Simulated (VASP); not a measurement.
GaP, 2 atoms in the cell. Symmetry: F-43m, No. 216, cubic system. The conventional cell has a = 5.451 Å, b = 5.451 Å, c = 5.451 Å, α = 90.00°, β = 90.00°, γ = 90.00°. Within 3.1 Å of Ga (site symmetry -43m) lie 4 P at 2.36 Å. Within 3.1 Å of P (site symmetry -43m) lie 4 Ga at 2.36 Å. 

* Program: VASP 6.6.1
* Task: relaxation of cell and atoms
* Functional: LDA
* Potentials or basis: VASP PAW LDA potentials, release 64 (Ga_d, P)
* Cutoff: 600 eV
* k mesh: 16 × 16 × 16
* Occupations: fermi-dirac, width 0.08 eV
* Spin: no spin polarisation
* Dipole correction: no
* Further INCAR settings: ALGO = Normal; EDIFF = 1e-06; IBRION = 2; EDIFFG = -0.002; NSW = 100; ISIF = 3

Potentials or basis: VASP PAW LDA potentials, release 64 (Ga_d, P).

Command:

```console
$ cat potpaw_LDA.64/Ga_d/POTCAR potpaw_LDA.64/P/POTCAR > POTCAR
$ mpirun -np 1 vasp_std > vasp.out
```

Hardware: 1 thread of AMD EPYC 9R45 96-Core Processor (Zen 5), with other jobs on the host.

Question: How long does it take, and how much memory?

Answer: It took 2.2 min on 1 thread of AMD EPYC 9R45 96-Core Processor (Zen 5), with other jobs on the host, peak memory 0.21 GiB. Counts: scf iterations 56, k points 145, ion steps 11.
